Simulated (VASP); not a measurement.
# MoP3 (Fm-3m) in VASP: further runs

MoP3 is run at these levels: PBE; tasks: relaxation of cell and atoms, single point.

All numbers are computed with VASP 6.6.1; they aren't measurements. Logs are shortened: lines on timing, memory, paths and dates and some standing lists are left out, and cuts for length are marked.

**1. The cell of the first run**

It takes space group Fm-3m (No. 225, cubic). Conventional cell: a = 6.026 Å, b = 6.026 Å, c = 6.026 Å, α = 90.00°, β = 90.00°, γ = 90.00°. Within 3.4 Å of Mo (site symmetry m-3m) lie 14 P at 2.61 to 3.01 Å. Within 3.4 Å of P (site symmetry m-3m) lie 8 P at 2.61 Å and 6 Mo at 3.01 Å. Within 3.4 Å of P (site symmetry -43m) lie 4 Mo at 2.61 Å and 10 P at 2.61 to 3.01 Å.

**2. Relaxation of cell and atoms, PBE**

Input file INCAR:

```
PREC     = Accurate       # precision mode
ENCUT    = 500            # plane-wave cutoff, eV
EDIFF    = 1E-7           # SCF threshold, eV
ISMEAR   = 0              # smearing method
SIGMA    = 0.1            # smearing width, eV
LREAL    = False          # projectors in reciprocal space
LASPH    = True           # aspherical terms in the spheres
NELM     = 120            # most SCF steps
ALGO     = Normal         # electronic algorithm
ISIF     = 3              # what is computed and relaxed
LWAVE    = False          # write WAVECAR
LCHARG   = False          # write CHGCAR
GGA      = PE             # functional
IBRION   = 2              # ionic algorithm
NSW      = 90             # ionic steps
EDIFFG   = -0.04          # ionic threshold
GGA_COMPAT= False        
NELMIN   = 4
```

Input file KPOINTS:

```
Automatic mesh
0
Gamma
  6 6 6
```

Input file POSCAR:

```
MoP3
1.0
    0.0000000000      3.0130308695      3.0130308695
    3.0130308695      0.0000000000      3.0130308695
    3.0130308695      3.0130308695      0.0000000000
Mo P
1 3
Direct
    0.0000000000      0.0000000000      0.0000000000
    0.5000000000      0.5000000000      0.5000000000
    0.2500000000      0.2500000000      0.2500000000
    0.7500000000      0.7500000000      0.7500000000
```

Potentials or basis: VASP PAW PBE potentials, release 64 (Mo_sv, P).

Run with:

```bash
cat potpaw_PBE.64/Mo_sv/POTCAR potpaw_PBE.64/P/POTCAR > POTCAR
mpirun -np 1 vasp_std > vasp.out
```

OUTCAR:

```text
PREC = Accurate
   ENCUT = 500
   EDIFF = 1E-7
   ISMEAR = 0
   LREAL = False
   LASPH = True
   NELM = 120
   ISIF = 3
   GGA = PE
   IBRION = 2
   NSW = 90
   EDIFFG = -0.04
   NELMIN = 4

 ion  position               nearest neighbor table
   1  0.000  0.000  0.000-   4 2.61   4 2.61   4 2.61   3 2.61   4 2.61   3 2.61   3 2.61   3 2.61
                             2 3.01   2 3.01   2 3.01   2 3.01   2 3.01   2 3.01
   2  0.500  0.500  0.500-   3 2.61   3 2.61   3 2.61   3 2.61   4 2.61   4 2.61   4 2.61   4 2.61
                             1 3.01   1 3.01   1 3.01   1 3.01   1 3.01   1 3.01
   3  0.250  0.250  0.250-   1 2.61   1 2.61   1 2.61   1 2.61   2 2.61   2 2.61   2 2.61   2 2.61

   4  0.750  0.750  0.750-   2 2.61   2 2.61   2 2.61   1 2.61   2 2.61   1 2.61   1 2.61   1 2.61

  LATTYP: Found a face centered cubic cell.
 ALAT       =     6.0260617390

  Lattice vectors:

 A1 = (   0.0000000000,   3.0130308695,   3.0130308695)
 A2 = (   3.0130308695,   0.0000000000,   3.0130308695)
 A3 = (   3.0130308695,   3.0130308695,   0.0000000000)

Analysis of symmetry for initial positions (statically):
=====================================================================
 Subroutine PRICEL returns:
 Original cell was already a primitive cell.

 Routine SETGRP: Setting up the symmetry group for a
 face centered cubic supercell.

 Subroutine GETGRP returns: Found 48 space group operations
 (whereof 48 operations were pure point group operations)
 out of a pool of 48 trial point group operations.

The static configuration has the point symmetry O_h .

Analysis of symmetry for dynamics (positions and initial velocities):
=====================================================================
 Subroutine PRICEL returns:
 Original cell was already a primitive cell.

 Routine SETGRP: Setting up the symmetry group for a
 face centered cubic supercell.

 Subroutine GETGRP returns: Found 48 space group operations
 (whereof 48 operations were pure point group operations)
 out of a pool of 48 trial point group operations.

The dynamic configuration has the point symmetry O_h .

 Subroutine INISYM returns: Found 48 space group operations
 (whereof 48 operations are pure point group operations),
 and found     1 'primitive' translations

----------------------------------------------------------------------------------------

                                     Primitive cell

  volume of cell :      54.7067

  direct lattice vectors                    reciprocal lattice vectors
     0.000000000  3.013030870  3.013030870    -0.165945860  0.165945860  0.165945860
     3.013030870  0.000000000  3.013030870     0.165945860 -0.165945860  0.165945860
     3.013030870  3.013030870  0.000000000     0.165945860  0.165945860 -0.165945860

  length of vectors
     4.261069119  4.261069119  4.261069119     0.287426661  0.287426661  0.287426661

  position of ions in fractional coordinates (direct lattice)
     0.000000000  0.000000000  0.000000000
     0.500000000  0.500000000  0.500000000
     0.250000000  0.250000000  0.250000000
     0.750000000  0.750000000  0.750000000

  ion indices of the primitive-cell ions
   primitive index   ion index
                 1           1
                 2           2
                 3           3
                 4           4

----------------------------------------------------------------------------------------

 KPOINTS: Automatic mesh

Automatic generation of k-mesh.
 Grid dimensions read from file:
 generate k-points for:    6    6    6

 Generating k-lattice:

  Cartesian coordinates                     Fractional coordinates (reciprocal lattice)
    -0.027657643  0.027657643  0.027657643     0.166666667  0.000000000  0.000000000
     0.027657643 -0.027657643  0.027657643     0.000000000  0.166666667  0.000000000
     0.027657643  0.027657643 -0.027657643     0.000000000  0.000000000  0.166666667

  Length of vectors
     0.047904444  0.047904444  0.047904444

  Shift w.r.t. Gamma in fractional coordinates (k-lattice)
     0.000000000  0.000000000  0.000000000

 Subroutine IBZKPT returns following result:
 ===========================================

 Found     16 irreducible k-points:

 Following reciprocal coordinates:
            Coordinates               Weight
  0.000000  0.000000  0.000000      1.000000
  0.166667  0.000000  0.000000      8.000000
  0.333333  0.000000  0.000000      8.000000
  0.500000  0.000000  0.000000      4.000000
  0.166667  0.166667  0.000000      6.000000
  0.333333  0.166667  0.000000     24.000000
[... 8 lines left out ...]
 -0.333333  0.333333  0.166667     24.000000
 -0.333333  0.500000  0.166667     12.000000
   k-points           NKPTS =     16   k-points in BZ     NKDIM =     16   number of bands    NBANDS=     18
   number of dos      NEDOS =    301   number of ions     NIONS =      4
   total plane-waves  NPLWV =  32768
   dimension x,y,z NGX =    32 NGY =   32 NGZ =   32
[... 27 lines left out ...]
   EMIN   =  10.00;   EMAX   =-10.00  energy-range for DOS
   EFERMI =   0.00;   METHOD = LEGACY
   ISMEAR =     0;   SIGMA  =   0.10  broadening in eV -4-tet -1-fermi 0-gaus
   EFERMI_NEDOS =   21; number of points for ismear=-14 and -15
   IALGO  =     38    algorithm
   IMIX   =      4    mixing-type and parameters
     AMIX     =   0.40;   BMIX     =  1.00
     AMIX_MAG =   1.60;   BMIX_MAG =  1.00
  volume/ion in A,a.u.               =      13.68        92.29
  Fermi-wavevector in a.u.,A,eV,Ry     =   1.324933  2.503760 23.884313  1.755447
  Thomas-Fermi vector in A             =   2.454431
   LORBIT       =      0    0 simple, 1 ext, 2 COOP (PROOUT), +10 PAW based schemes
   GGA     = PE    functional components
   LHFCALC =     F    Hartree Fock is set to
   AEXX    =    0.0000 exact exchange contribution
   IVDW    =     0    specifies the selected vdW correction
   LEPSILON=     F    determine dielectric tensor
   LRPA    =     F    only Hartree local field effects (RPA)
 conjugate gradient relaxation of ions
 non-spin polarized calculation
 Gauss-broadening in eV      SIGMA  =   0.10
  energy-cutoff  :      500.00
  volume of cell :       54.71
 maximum number of plane-waves:      1411
   NGX = 15   NGY = 15   NGZ = 15

--------------------------------------- Ionic step        1  -------------------------------------------

 number of electron      29.0000001 magnetization

 Free energy of the ion-electron system (eV)
  ---------------------------------------------------
  ext. energy  EPLUGINS =         0.00000000
  ---------------------------------------------------
  free energy    TOTEN  =       -25.71781382 eV

  energy without entropy =      -25.70882630  energy(sigma->0) =      -25.71332006

------------------------ aborting loop because EDIFF is reached ----------------------------------------

  FORCE on cell =-STRESS in cart. coord.  units (eV):
  Direction    XX          YY          ZZ          XY          YZ          ZX
  --------------------------------------------------------------------------------------
  -------------------------------------------------------------------------------------
  Total        0.7615866      0.7615866      0.7615866      0.0000000     -0.0000000      0.0000000
  in kB       22.3043266     22.3043266     22.3043266      0.0000000     -0.0000000      0.0000000
  external PRESSURE =      22.3043266 kB  Pullay stress =       0.0000000 kB

 VOLUME and BASIS-vectors are now :
 -----------------------------------------------------------------------------
  energy-cutoff  :      500.00
  volume of cell :       54.71
      direct lattice vectors                 reciprocal lattice vectors
     0.000000000  3.013030870  3.013030870    -0.165945860  0.165945860  0.165945860
     3.013030870  0.000000000  3.013030870     0.165945860 -0.165945860  0.165945860
     3.013030870  3.013030870  0.000000000     0.165945860  0.165945860 -0.165945860
[... 39 lines left out ...]
 POSITION                                       TOTAL-FORCE (eV/Angst)
 -----------------------------------------------------------------------------------
      0.00000      3.04071      3.04071        -0.000000     -0.000000     -0.000000
      3.04071      3.04071      3.04071        -0.000000     -0.000000     -0.000000
      1.52035      1.52035      1.52035         0.000000      0.000000      0.000000
      4.56106      4.56106      4.56106         0.000000      0.000000      0.000000
 -----------------------------------------------------------------------------------
    total drift:                               -0.000000     -0.000000      0.000000

  FREE ENERGIE OF THE ION-ELECTRON SYSTEM (eV)
  ---------------------------------------------------
  free  energy   TOTEN  =       -25.7175757514 eV

  energy  without entropy=      -25.7075082698  energy(sigma->0) =      -25.71254201

--------------------------------------- Ionic step        3  -------------------------------------------

 number of electron      28.9999997 magnetization

 Free energy of the ion-electron system (eV)
  ---------------------------------------------------
  ext. energy  EPLUGINS =         0.00000000
  ---------------------------------------------------
  free energy    TOTEN  =       -25.72291320 eV

  energy without entropy =      -25.71336246  energy(sigma->0) =      -25.71813783

 E-fermi :  11.0675     XC(G=0): -12.3020

 val. band max:       11.0386963967   @ k =  -0.1667   0.1667   0.0000
 cond. band min:      11.3676747756   @ k =  -0.3333   0.5000   0.1667
 fundamental gap:      0.3289783789
 Fermi energy:        11.0675114348

 k-point     1 :       0.0000    0.0000    0.0000
  band No.  band energies     occupation
      1     -49.6029      2.00000
      2     -23.7194      2.00000
      3     -23.7194      2.00000
      4     -23.7194      2.00000
      5      -4.3166      2.00000
      6       3.6154      2.00000
[... 10 lines left out ...]
     17      12.7155      0.00000
     18      12.7155      0.00000
[... 335 lines left out ...]
 POSITION                                       TOTAL-FORCE (eV/Angst)
 -----------------------------------------------------------------------------------
      0.00000      0.00000      0.00000         0.000000      0.000000      0.000000
      3.02663      3.02663      3.02663         0.000000      0.000000      0.000000
      1.51331      1.51331      1.51331        -0.000000     -0.000000     -0.000000
      4.53994      4.53994      4.53994         0.000000      0.000000      0.000000
 -----------------------------------------------------------------------------------
    total drift:                                0.000000     -0.000000      0.000000

  FREE ENERGIE OF THE ION-ELECTRON SYSTEM (eV)
  ---------------------------------------------------
  free  energy   TOTEN  =       -25.7229131957 eV

  energy  without entropy=      -25.7133624621  energy(sigma->0) =      -25.71813783

 reached required accuracy - stopping structural energy minimisation
```

Wall time 47 s (1 thread of Intel Xeon 8481C, shared host); peak memory 0.18 GiB.

What came out:

```yaml
Free_energy: -25.7229 eV
Relaxed_volume: 13.86 Å³/atom
Relaxed_cell: a = 4.280 Å, b = 4.280 Å, c = 4.280 Å, α = 60.00°, β = 60.00°, γ = 60.00°
Space_group_after_relaxing_to_0.1_Å: Fm-3m (No. 225)
Energy_gained_by_relaxing: 1.3 meV/atom
Ionic_steps: 3
Pressure_after_relaxing: 0.0 GPa
Band_gap_on_the_k_mesh: zero (an odd number of electrons rules out a gap without spin polarisation)
```

Step by step:
| step | energy change (eV) | largest force (eV/Å) | pressure (GPa) | volume (Å³) |
| --- | --- | --- | --- | --- |
| 1 | 0.0000 | 0.0000 | 2.23 | 54.71 |
| 2 | 0.0002 | 0.0000 | -2.17 | 56.23 |
| 3 | -0.0051 | 0.0000 | 0.00 | 55.45 |

Final structure:
```
CELL_PARAMETERS angstrom
0.00000 3.02663 3.02663
3.02663 0.00000 3.02663
3.02663 3.02663 0.00000
ATOMIC_POSITIONS crystal
Mo 0.00000 0.00000 0.00000
P 0.50000 0.50000 0.50000
P 0.25000 0.25000 0.25000
P 0.75000 0.75000 0.75000
```

Caveat: an odd number of electrons without spin polarisation forces a metal; a magnetic or distorted state may lie lower.

**3. Single point, PBE**

This run uses another cell than the first one, of 18.97 Å³/atom.

Input file INCAR:

```
SYSTEM = MoP3
  PREC = Accurate
  ENCUT = 500
  EDIFF = 1E-6
  ISMEAR = 0
  SIGMA = 0.1
  LREAL = .False.
  LASPH = .True.
  NELM = 120
  ALGO = Normal
  ISIF = 2
  LWAVE = .False.
  LCHARG = .False.
  GGA = PE
  NBANDS = 22
  GGA_COMPAT = .False.
```

Input file KPOINTS:

```
regular mesh
0
Gamma
  6 6 6
  0 0 0
```

Input file POSCAR:

```
MoP3
1.0
    0.0000000000      3.3602270472      3.3602270472
    3.3602270472      0.0000000000      3.3602270472
    3.3602270472      3.3602270472      0.0000000000
Mo P
1 3
Direct
    0.0000000000      0.0000000000      0.0000000000
    0.5000000000      0.5000000000      0.5000000000
    0.2500000000      0.2500000000      0.2500000000
    0.7500000000      0.7500000000      0.7500000000
```

Potentials or basis: VASP PAW PBE potentials, release 64 (Mo_sv, P).

Run with:

```bash
cat potpaw_PBE.64/Mo_sv/POTCAR potpaw_PBE.64/P/POTCAR > POTCAR
mpirun -np 1 vasp_std > vasp.out
```

Run time: 12 s. Hardware: 1 thread of Intel Xeon 8481C, shared host; peak memory 0.2 GiB.

Results (log left out):

- Free energy: -23.6028 eV
- Pressure: -24.9 GPa
- Band gap on the k mesh: zero (an odd number of electrons rules out a gap without spin polarisation)

Levels at points of the mesh, in eV from the Fermi level:
```csv
k point,band 11,band 12,band 13,band 14,band 15,band 16,band 17,band 18,band 19,band 20
"(0.00, 0.00, 0.00)",-2.43,-2.43,-2.43,-0.79,-0.79,1.06,1.06,1.06,2.60,2.60
"(0.50, 0.00, 0.00)",-1.88,-1.88,-1.03,-1.03,0.33,0.78,1.34,1.34,2.43,4.22
"(0.50, 0.50, 0.00)",-1.28,-1.28,-0.21,0.08,0.42,0.96,1.76,2.33,2.33,2.53
```

Caveat: the cell stands under tension; an odd number of electrons without spin polarisation forces a metal; a magnetic or distorted state may lie lower.

**4. Single point, PBE**

Input file INCAR:

```
SYSTEM = MoP3
ALGO = Normal ; EDIFF = 1E-6
ENCUT = 500 ; GGA = PE
GGA_COMPAT = .FALSE. ; ISIF = 2
ISMEAR = 0 ; LASPH = .TRUE.
LCHARG = .FALSE. ; LREAL = .FALSE.
LWAVE = .FALSE. ; NBANDS = 22
NELM = 120 ; PREC = Accurate
SIGMA = 0.1
```

Input file KPOINTS:

```
k-points
0
G
  4 4 4
  0 0 0
```

Input file POSCAR:

```
MoP3
1.0
    0.0000000000      3.0130308695      3.0130308695
    3.0130308695      0.0000000000      3.0130308695
    3.0130308695      3.0130308695      0.0000000000
Mo P
1 3
Direct
    0.0000000000      0.0000000000      0.0000000000
    0.5000000000      0.5000000000      0.5000000000
    0.2500000000      0.2500000000      0.2500000000
    0.7500000000      0.7500000000      0.7500000000
```

Run with:

```bash
cat potpaw_PBE.64/Mo_sv/POTCAR potpaw_PBE.64/P/POTCAR > POTCAR
mpirun -np 1 vasp_std > vasp.out
```

It took 10 s on 1 thread of Intel Xeon 8481C, shared host; peak memory 0.17 GiB.

The run converged. Its results:

| Item | Value |
| --- | --- |
| Free energy | -25.7857 eV |
| Pressure | -0.1 GPa |
| Band gap on the k mesh | zero (an odd number of electrons rules out a gap without spin polarisation) |

Levels at points of the mesh, in eV from the Fermi level:
```tsv
k point	band 12	band 13	band 14	band 15	band 16	band 17
(0.00, 0.00, 0.00)	-3.85	-3.85	-2.07	-2.07	1.32	1.32
(0.50, 0.00, 0.00)	-3.10	-2.00	-2.00	1.15	1.71	1.92
(0.50, 0.50, 0.00)	-2.17	-0.86	0.18	1.45	1.94	2.40
```

Caveat: the k points lie up to 0.45 Å⁻¹ apart, too coarse for converged energies and pressures of a metal; an odd number of electrons without spin polarisation forces a metal; a magnetic or distorted state may lie lower.

**5. Relaxation of cell and atoms, PBE**

This run uses another cell than the first one, of 18.97 Å³/atom.

Input file INCAR:

```
SYSTEM = MoP3
PREC = Accurate
ENCUT = 500
EDIFF = 1E-7
ISMEAR = 0
SIGMA = 0.1
LREAL = .FALSE.
LASPH = .TRUE.
NELM = 120
ALGO = Normal
ISIF = 3
LWAVE = .FALSE.
LCHARG = .FALSE.
GGA = PE
IBRION = 2
NSW = 90
EDIFFG = -0.04
GGA_COMPAT = .FALSE.
NELMIN = 4
```

Input file KPOINTS:

```
regular mesh
0
G
  4 4 4
  0 0 0
```

Input file POSCAR:

```
MoP3
1.0
    0.0000000000      3.3602270472      3.3602270472
    3.3602270472      0.0000000000      3.3602270472
    3.3602270472      3.3602270472      0.0000000000
Mo P
1 3
Direct
    0.0000000000      0.0000000000      0.0000000000
    0.5000000000      0.5000000000      0.5000000000
    0.2500000000      0.2500000000      0.2500000000
    0.7500000000      0.7500000000      0.7500000000
```

Run with:

```bash
cat potpaw_PBE.64/Mo_sv/POTCAR potpaw_PBE.64/P/POTCAR > POTCAR
mpirun -np 1 vasp_std > vasp.out
```

Wall time 58 s (1 thread of Intel Xeon 8481C, shared host); peak memory 0.21 GiB.

The run converged. Its results:

```
Free energy                           : -25.7926 eV
Relaxed volume                        : 13.63 Å³/atom
Relaxed cell                          : a = 4.257 Å, b = 4.257 Å, c = 4.257 Å, α = 60.00°, β = 60.00°, γ = 60.00°
Space group after relaxing (to 0.1 Å) : Fm-3m (No. 225)
Energy gained by relaxing             : 559.9 meV/atom
Ionic steps                           : 4
Pressure after relaxing               : 0.5 GPa
Band gap on the k mesh                : zero (an odd number of electrons rules out a gap without spin polarisation)
```

Step by step:
| step | energy change (eV) | largest force (eV/Å) | pressure (GPa) | volume (Å³) |
| --- | --- | --- | --- | --- |
| 1 | 0.0000 | 0.0000 | -24.81 | 75.88 |
| 2 | -1.7037 | 0.0000 | 28.84 | 47.97 |
| 3 | -2.2394 | 0.0000 | -0.66 | 54.91 |
| 4 | -2.2396 | 0.0000 | 0.46 | 54.53 |

Final structure:
```
Mo P
1.0
     0.00000    3.00983    3.00983
     3.00983    0.00000    3.00983
     3.00983    3.00983    0.00000
Mo P
1 3
Cartesian
  0.0000 3.0098 3.0098
  3.0098 3.0098 3.0098
  1.5049 1.5049 1.5049
  4.5148 4.5148 4.5148
```

Levels at points of the mesh, in eV from the Fermi level:
```csv
k point,band 12,band 13,band 14,band 15,band 16,band 17
"(0.00, 0.00, 0.00)",-3.87,-3.87,-2.09,-2.09,1.33,1.33
"(0.50, 0.00, 0.00)",-3.11,-2.01,-2.01,1.16,1.73,1.93
"(0.50, 0.50, 0.00)",-2.18,-0.86,0.19,1.46,1.95,2.40
```

Caveat: the k points lie up to 0.45 Å⁻¹ apart in the final cell, too coarse for converged energies and pressures of a metal; the volume moved by over 15 % at a fixed basis, so the end points are rough; an odd number of electrons without spin polarisation forces a metal; a magnetic or distorted state may lie lower.

**6. Overview**

```csv
task,cell,k mesh,gap on the mesh (eV),pressure (GPa),relaxed volume (Å³/atom)
relaxation of cell and atoms,"relaxed from a = 4.261 Å, angles 60.0°, 4 atoms",6 × 6 × 6,none,0.0,13.86
single point,"a = 4.752 Å, angles 60.0°, 4 atoms",6 × 6 × 6,none,-24.9,-
single point,"a = 4.261 Å, angles 60.0°, 4 atoms",4 × 4 × 4,none,-0.1,-
relaxation of cell and atoms,"relaxed from a = 4.752 Å, angles 60.0°, 4 atoms",4 × 4 × 4,none,0.5,13.63
```

Alike in all rows: level PBE; potentials or basis VASP PAW PBE potentials, release 64 (Mo_sv, P); no spin polarisation; cutoff (eV) 500; smearing gaussian 0.1 eV.

Caveats: some runs use coarse meshes; an odd number of electrons without spin polarisation forces a metal; a magnetic or distorted state may lie lower; the cell stands under tension (at least some runs); the volume moved by over 15 % at a fixed basis, so the end points are rough (at least some runs).

Absolute energies hang on the potentials; compare differences alone.

The gap in the log of VASP goes by the Fermi energy; the results here count the filled bands.